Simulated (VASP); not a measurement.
# La2O3 (P-3m1) in VASP: single point with r2SCAN

Aim: the single point of La2O3 with r2SCAN.

Program: VASP 6.6.1. These are calculated values, not measurements. Logs are shortened: lines on timing, memory, paths and dates and some standing lists are left out, and cuts for length are marked.

## 1. The cell of the first run

It takes space group P-3m1 (No. 164, trigonal). Conventional cell: a = 3.941 Å, b = 3.941 Å, c = 6.188 Å, α = 90.00°, β = 90.00°, γ = 120.00°. La (site symmetry 3m) has 7 O at 2.37 to 2.74 Å within 3.1 Å. O (site symmetry 3m) has 4 La at 2.37 to 2.46 Å and 6 O at 2.90 to 3.16 Å within 3.2 Å. O (site symmetry -3m) has 6 La at 2.74 Å and 6 O at 3.16 Å within 3.6 Å.

## 2. Single point, r2SCAN

POSCAR

```
La2O3
1.0
    3.9405726800     -0.0000000285      0.0000000000
   -1.9702863153      3.4126360626      0.0000000000
    0.0000000000      0.0000000000      6.1878594550
La O
2 3
Direct
    0.6666666667      0.3333333333      0.7526292100
    0.3333333333      0.6666666667      0.2473707900
    0.6666666667      0.3333333333      0.3546877200
    0.3333333333      0.6666666667      0.6453122800
    0.0000000000      0.0000000000      0.0000000000
```

INCAR.step1

```
ALGO = Normal
EDIFF = 1E-5
ENCUT = 660
GGA = PE
GGA_COMPAT = False
ISMEAR = -1
LASPH = True
LCHARG = False
LMAXMIX = 6
LREAL = False
LWAVE = True
NBANDS = 28
NELM = 200
PREC = Accurate
SIGMA = 0.01
```

INCAR.step2

```
ALGO = Normal
EDIFF = 1E-6
ENCUT = 660
GGA_COMPAT = False
ISIF = 2
ISMEAR = -1
ISTART = 1
LASPH = True
LCHARG = False
LMAXMIX = 6
LMIXTAU = True
LREAL = False
LWAVE = False
METAGGA = R2SCAN
NBANDS = 28
NELM = 200
PREC = Accurate
SIGMA = 0.01
```

KPOINTS

```
k-points
0
Gamma
  3 3 2
```

Potentials or basis: VASP PAW PBE potentials, release 64 (La, O).

Launch:

```bash
$ cat potpaw_PBE.64/La/POTCAR potpaw_PBE.64/O/POTCAR > POTCAR
$ cp INCAR.step1 INCAR
$ mpirun -np 1 vasp_std > vasp.out
$ cp INCAR.step2 INCAR
$ mpirun -np 1 vasp_std > vasp.out
```

OUTCAR:

```text
EDIFF = 1E-6
   ENCUT = 660
   ISIF = 2
   ISMEAR = -1
   ISTART = 1
   LASPH = True
   LREAL = False
   METAGGA = R2SCAN
   NELM = 200
   PREC = Accurate

 ion  position               nearest neighbor table
   1  0.667  0.333  0.753-   4 2.37   4 2.37   4 2.37   3 2.46   5 2.74   5 2.74   5 2.74
   2  0.333  0.667  0.247-   3 2.37   3 2.37   3 2.37   4 2.46   5 2.74   5 2.74   5 2.74
   3  0.667  0.333  0.355-   2 2.37   2 2.37   2 2.37   1 2.46
   4  0.333  0.667  0.645-   1 2.37   1 2.37   1 2.37   2 2.46
   5  0.000  0.000  0.000-   1 2.74   2 2.74   1 2.74   2 2.74   1 2.74   2 2.74

  LATTYP: Found a hexagonal cell.
 ALAT       =     3.9405726800
 C/A-ratio  =     1.5702944616

  Lattice vectors:

 A1 = (   3.9405726800,  -0.0000000285,   0.0000000000)
 A2 = (  -1.9702863153,   3.4126360626,   0.0000000000)
 A3 = (   0.0000000000,   0.0000000000,   6.1878594550)

Analysis of symmetry for initial positions (statically):
=====================================================================
 Subroutine PRICEL returns:
 Original cell was already a primitive cell.

 Routine SETGRP: Setting up the symmetry group for a
 hexagonal supercell.

 Subroutine GETGRP returns: Found 12 space group operations
 (whereof 12 operations were pure point group operations)
 out of a pool of 24 trial point group operations.

The static configuration has the point symmetry D_3d.

Analysis of symmetry for dynamics (positions and initial velocities):
=====================================================================
 Subroutine PRICEL returns:
 Original cell was already a primitive cell.

 Routine SETGRP: Setting up the symmetry group for a
 hexagonal supercell.

 Subroutine GETGRP returns: Found 12 space group operations
 (whereof 12 operations were pure point group operations)
 out of a pool of 24 trial point group operations.

The dynamic configuration has the point symmetry D_3d.

 Subroutine INISYM returns: Found 12 space group operations
 (whereof 12 operations are pure point group operations),
 and found     1 'primitive' translations

----------------------------------------------------------------------------------------

                                     Primitive cell

  volume of cell :      83.2127

  direct lattice vectors                    reciprocal lattice vectors
     3.940572680 -0.000000029  0.000000000     0.253770222  0.146514304  0.000000000
    -1.970286315  3.412636063  0.000000000     0.000000002  0.293028611  0.000000000
     0.000000000  0.000000000  6.187859455     0.000000000  0.000000000  0.161606773

  length of vectors
     3.940572680  3.940572682  6.187859455     0.293028611  0.293028611  0.161606773

  position of ions in fractional coordinates (direct lattice)
     0.666666667  0.333333333  0.752629210
     0.333333333  0.666666667  0.247370790
     0.666666667  0.333333333  0.354687720
     0.333333333  0.666666667  0.645312280
     0.000000000  0.000000000  0.000000000

  ion indices of the primitive-cell ions
   primitive index   ion index
                 1           1
                 2           2
                 3           3
                 4           4
                 5           5

----------------------------------------------------------------------------------------

 KPOINTS: k-points

Automatic generation of k-mesh.
 Grid dimensions read from file:
 generate k-points for:    3    3    2

 Generating k-lattice:

  Cartesian coordinates                     Fractional coordinates (reciprocal lattice)
     0.084590074  0.048838101  0.000000000     0.333333333  0.000000000  0.000000000
     0.000000001  0.097676204  0.000000000     0.000000000  0.333333333  0.000000000
     0.000000000  0.000000000  0.080803387     0.000000000  0.000000000  0.500000000

  Length of vectors
     0.097676204  0.097676204  0.080803387

  Shift w.r.t. Gamma in fractional coordinates (k-lattice)
     0.000000000  0.000000000  0.000000000

 Subroutine IBZKPT returns following result:
 ===========================================

 Found      6 irreducible k-points:

 Following reciprocal coordinates:
            Coordinates               Weight
  0.000000  0.000000  0.000000      1.000000
  0.333333 -0.000000  0.000000      6.000000
  0.333333  0.333333  0.000000      2.000000
  0.000000  0.000000  0.500000      1.000000
  0.333333 -0.000000  0.500000      6.000000
  0.333333  0.333333  0.500000      2.000000
   k-points           NKPTS =      6   k-points in BZ     NKDIM =      6   number of bands    NBANDS=     28
   number of dos      NEDOS =    301   number of ions     NIONS =      5
   total plane-waves  NPLWV =  69984
   dimension x,y,z NGX =    36 NGY =   36 NGZ =   54
   dimension x,y,z NGXF=    72 NGYF=   72 NGZF=  108
   ions per type =               2   3
   NGX,Y,Z   is equivalent  to a cutoff of  15.19, 15.19, 14.51 a.u.
   NGXF,Y,Z  is equivalent  to a cutoff of  30.38, 30.38, 29.02 a.u.
 SYSTEM =  unknown system
   PREC   = accura    normal or accurate (medium, high low for compatibility)
   ISTART =      1    job   : 0-new  1-cont  2-samecut
   ICHARG =      0    charge: 1-file 2-atom 10-const
   ISPIN  =      1    spin polarized calculation?
   LNONCOLLINEAR =      F non collinear calculations
   LSORBIT =      F    spin-orbit coupling
   LASPH  =      T    aspherical Exc in radial PAW
   ENCUT  =  660.0 eV  48.51 Ry    6.96 a.u.   8.25  8.25 12.96*2*pi/ulx,y,z
   NELM   =    200;   NELMIN=  2; NELMDL=  0     # of ELM steps
   EDIFF  = 0.1E-05   stopping-criterion for ELM
   LREAL  =      F    real-space projection
   EDIFFG = 0.1E-04   stopping-criterion for IOM
   NSW    =      0    number of steps for IOM
   IBRION =     -1    ionic relax: 0-MD 1-quasi-New 2-CG
   NFREE  =      0    steps in history (QN), initial steepest desc. (CG)
   ISIF   =      2    stress and relaxation
   ISYM   =      2    0-nonsym 1-usesym 2-fastsym
   POTIM  = 0.5000    time-step for ionic-motion
   TEBEG  =    0.0;   TEEND  =   0.0 temperature during run
   PSTRESS=    0.0 pullay stress
   NELECT =      40.0000    total number of electrons
   NUPDOWN=      -1.0000    fix difference up-down
   EMIN   =  10.00;   EMAX   =-10.00  energy-range for DOS
   EFERMI =   0.00;   METHOD = LEGACY
   ISMEAR =    -1;   SIGMA  =   0.01  broadening in eV -4-tet -1-fermi 0-gaus
   EFERMI_NEDOS =   21; number of points for ismear=-14 and -15
   IALGO  =     38    algorithm
   IMIX   =      4    mixing-type and parameters
     AMIX     =   0.40;   BMIX     =  1.00
     AMIX_MAG =   1.60;   BMIX_MAG =  1.00
  volume/ion in A,a.u.               =      16.64       112.31
  Fermi-wavevector in a.u.,A,eV,Ry     =   1.282424  2.423430 22.376289  1.644611
  Thomas-Fermi vector in A             =   2.414736
   LORBIT       =      0    0 simple, 1 ext, 2 COOP (PROOUT), +10 PAW based schemes
   METAGGA = R2SCAN    functional components
   LHFCALC =     F    Hartree Fock is set to
   AEXX    =    0.0000 exact exchange contribution
   IVDW    =     0    specifies the selected vdW correction
   LEPSILON=     F    determine dielectric tensor
   LRPA    =     F    only Hartree local field effects (RPA)
 non-spin polarized calculation
  energy-cutoff  :      660.00
  volume of cell :       83.21
 maximum number of plane-waves:      3223
 NGX is ok and might be reduce to    36

 number of electron      40.0000004 magnetization

 Free energy of the ion-electron system (eV)
  ---------------------------------------------------
  ext. energy  EPLUGINS =         0.00000000
  ---------------------------------------------------
  free energy    TOTEN  =       -96.06875689 eV

  energy without entropy =      -96.06875689  energy(sigma->0) =      -96.06875689

 E-fermi :   5.7093     XC(G=0): -11.0084

 val. band max:        5.4761389886   @ k =   0.3333  -0.0000   0.5000
 cond. band min:       9.7871874454   @ k =   0.3333   0.3333   0.0000
 fundamental gap:      4.3110484568
 Fermi energy:         5.7093294889

 k-point     1 :       0.0000    0.0000    0.0000
  band No.  band energies     occupation
      1     -25.2182      2.00000
      2     -24.9875      2.00000
      3     -12.2195      2.00000
      4     -11.1167      2.00000
      5     -10.5954      2.00000
      6      -8.2092      2.00000
[... 20 lines left out ...]
     27      11.5194      0.00000
     28      11.6973      0.00000

 k-point     2 :       0.3333   -0.0000    0.0000
  band No.  band energies     occupation
      1     -25.0690      2.00000
      2     -24.9354      2.00000
      3     -12.4641      2.00000
      4     -12.2030      2.00000
      5     -10.8573      2.00000
      6      -8.4836      2.00000
[... 20 lines left out ...]
     27      11.5856      0.00000
     28      11.5968      0.00000

 k-point     3 :       0.3333    0.3333    0.0000
  band No.  band energies     occupation
      1     -24.9505      2.00000
      2     -24.9505      2.00000
      3     -12.5719      2.00000
      4     -12.5719      2.00000
      5     -11.0225      2.00000
      6      -8.5598      2.00000
[... 20 lines left out ...]
     27      11.4902      0.00000
     28      11.5947      0.00000

 k-point     4 :       0.0000    0.0000    0.5000
  band No.  band energies     occupation
      1     -25.1234      2.00000
      2     -25.0865      2.00000
      3     -12.0597      2.00000
      4     -11.1177      2.00000
      5     -10.8467      2.00000
      6      -8.1419      2.00000
[... 20 lines left out ...]
     27      11.6412      0.00000
     28      11.6433      0.00000

 k-point     5 :       0.3333   -0.0000    0.5000
  band No.  band energies     occupation
      1     -25.0147      2.00000
      2     -24.9905      2.00000
      3     -12.5672      2.00000
      4     -12.2306      2.00000
      5     -10.6416      2.00000
      6      -8.3853      2.00000
[... 20 lines left out ...]
     27      11.5489      0.00000
     28      11.5537      0.00000

 k-point     6 :       0.3333    0.3333    0.5000
  band No.  band energies     occupation
      1     -24.9500      2.00000
      2     -24.9500      2.00000
      3     -12.6322      2.00000
      4     -12.6322      2.00000
      5     -10.9882      2.00000
      6      -8.7968      2.00000
[... 20 lines left out ...]
     27      11.5176      0.00000
     28      11.5559      0.00000

------------------------ aborting loop because EDIFF is reached ----------------------------------------

  FORCE on cell =-STRESS in cart. coord.  units (eV):
  Direction    XX          YY          ZZ          XY          YZ          ZX
  --------------------------------------------------------------------------------------
  -------------------------------------------------------------------------------------
  Total       -1.0266293     -1.0266293     -1.0197085     -0.0000000     -0.0000000     -0.0000000
  in kB      -19.7667145    -19.7667146    -19.6334613     -0.0000000     -0.0000000     -0.0000000
  external PRESSURE =     -19.7222968 kB  Pullay stress =       0.0000000 kB

 VOLUME and BASIS-vectors are now :
 -----------------------------------------------------------------------------
  energy-cutoff  :      660.00
  volume of cell :       83.21
      direct lattice vectors                 reciprocal lattice vectors
     3.940572680 -0.000000029  0.000000000     0.253770222  0.146514304  0.000000000
    -1.970286315  3.412636063  0.000000000     0.000000002  0.293028611  0.000000000
     0.000000000  0.000000000  6.187859455     0.000000000  0.000000000  0.161606773

 POSITION                                       TOTAL-FORCE (eV/Angst)
 -----------------------------------------------------------------------------------
      1.97029      1.13755      4.65716         0.000000     -0.000000     -0.020226
      0.00000      2.27509      1.53070        -0.000000      0.000000      0.020226
      1.97029      1.13755      2.19476         0.000000     -0.000000     -0.023322
      0.00000      2.27509      3.99310        -0.000000      0.000000      0.023322
      0.00000      0.00000      0.00000        -0.000000     -0.000000     -0.000000
 -----------------------------------------------------------------------------------
    total drift:                                0.000000      0.000000     -0.000000

  FREE ENERGIE OF THE ION-ELECTRON SYSTEM (eV)
  ---------------------------------------------------
  free  energy   TOTEN  =       -96.0687568908 eV

  energy  without entropy=      -96.0687568908  energy(sigma->0) =      -96.06875689
```

Wall time 4.1 min (1 thread of Intel Xeon 8481C, shared host); peak memory 0.28 GiB.

What came out:

```
Free energy            : -96.0688 eV
Pressure               : -2.0 GPa
Largest force          : 0.023 eV/Å
Band gap on the k mesh : 4.31 eV (least direct gap 4.37 eV)
```

Forces in eV/Å, atoms in the order of the input:
```
La   0.000  0.000 -0.020
La   0.000  0.000  0.020
O    0.000  0.000 -0.023
O    0.000  0.000  0.023
O    0.000  0.000  0.000
```

Caveat: the k points lie up to 0.61 Å⁻¹ apart; the PAW data sets were made with another functional, which shifts forces and pressure a little; spin-orbit coupling is left out, which moves the levels of the heavy elements. A k mesh can miss the band edges.
